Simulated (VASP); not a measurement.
B2AsH2:

```
B H As
1.0
     3.14537    0.00000    0.00000
     0.00000    3.14537    0.00000
     0.00000    0.00000    5.27933
B H As
2 2 1
Direct
  0.00000 0.00000 0.14158
  0.00000 0.00000 0.85842
  0.00000 0.50000 0.00000
  0.50000 0.00000 0.00000
  0.00000 0.00000 0.50000
```

The cell was generated, and may not be a known phase.

| Quantity | Value |
| --- | --- |
| Program | VASP 6.6.1 |
| Task | relaxation of cell and atoms |
| Functional | PBE |
| Potentials or basis | VASP PAW PBE potentials, release 64 (B, H, As) |
| Cutoff | 600 eV |
| k mesh | 12 × 12 × 8 |
| Occupations | gaussian, width 0.1 eV |
| Spin | no spin polarisation |

At the start: pressure 0.6 GPa; volume 10.45 Å³/atom.

Task: Where does the relaxation end?

Result: Over 54 steps the energy falls by 19.4 meV/atom and the volume is 9.20 Å³/atom (-11.9 %); space group P4/mmm (No. 123, to 0.1 Å) before and after.

Step by step:
| step | energy change (eV) | largest force (eV/Å) | pressure (GPa) | volume (Å³) |
| --- | --- | --- | --- | --- |
| 1 | 0.0000 | 0.3216 | 0.57 | 52.23 |
| 3 | -0.0076 | 0.3541 | 0.08 | 52.45 |
| 5 | -0.0145 | 0.0634 | -1.26 | 52.65 |
| 7 | -0.0164 | 0.0125 | -1.12 | 52.45 |
| 9 | -0.0198 | 0.2422 | -0.18 | 51.60 |
| 11 | -0.0209 | 0.0037 | 0.33 | 51.34 |
| 13 | -0.0225 | 0.0476 | 0.07 | 51.34 |
| 15 | -0.0241 | 0.0254 | -0.39 | 51.31 |
| 17 | -0.0245 | 0.0615 | -0.42 | 51.20 |
| 19 | -0.0255 | 0.0790 | 0.34 | 50.36 |
| 21 | -0.0265 | 0.2022 | 0.72 | 50.09 |
| 23 | -0.0266 | 0.2771 | 0.85 | 50.02 |
| 25 | -0.0269 | 0.3010 | 0.90 | 49.98 |
| 27 | -0.0283 | 0.4179 | 1.08 | 49.81 |
| 29 | -0.0303 | 0.5860 | 1.37 | 49.54 |
| 31 | -0.0422 | 0.5813 | 1.41 | 49.15 |
| 33 | -0.0311 | 1.4924 | 1.02 | 47.32 |
| 35 | -0.0540 | 1.0714 | 0.94 | 48.08 |
| 37 | -0.0626 | 0.9467 | -0.12 | 47.77 |
| 39 | -0.0846 | 0.1353 | -1.39 | 47.84 |
| 41 | -0.0861 | 0.0325 | -1.37 | 47.72 |
| 43 | -0.0901 | 0.0958 | 0.38 | 46.60 |
| 45 | -0.0913 | 0.0299 | -0.02 | 46.69 |
| 47 | -0.0941 | 0.1461 | -0.25 | 46.32 |
| 49 | -0.0951 | 0.1251 | 0.02 | 45.63 |
| 51 | -0.0966 | 0.0550 | 0.14 | 45.89 |
| 53 | -0.0968 | 0.0005 | 0.18 | 45.93 |
| 54 | -0.0968 | 0.0017 | 0.01 | 46.02 |

Final structure:
```cif
data_structure
_symmetry_space_group_name_H-M 'P 1'
_symmetry_Int_Tables_number 1
_cell_length_a 2.7643
_cell_length_b 2.7643
_cell_length_c 6.0231
_cell_angle_alpha 90.000
_cell_angle_beta 90.000
_cell_angle_gamma 90.000
_cell_volume 46.02
loop_
_atom_site_label
_atom_site_type_symbol
_atom_site_fract_x
_atom_site_fract_y
_atom_site_fract_z
_atom_site_occupancy
B1 B 0.00000 0.00000 0.13439 1
B2 B 0.00000 0.00000 0.86561 1
H1 H 0.00000 0.50000 0.00000 1
H2 H 0.50000 0.00000 0.00000 1
As1 As 0.00000 0.00000 0.50000 1
```

Caveat: an odd number of electrons without spin polarisation forces a metal; a magnetic or distorted state may lie lower.

Timing: the PBE cell relaxation behind this (5 atoms in its input) took 25 min of wall time on one MPI rank of Intel Xeon Platinum 8488C (Sapphire Rapids). Launch command: `mpirun -np 1 vasp_std > vasp.out`. The host was shared with other jobs, which can slow a run.
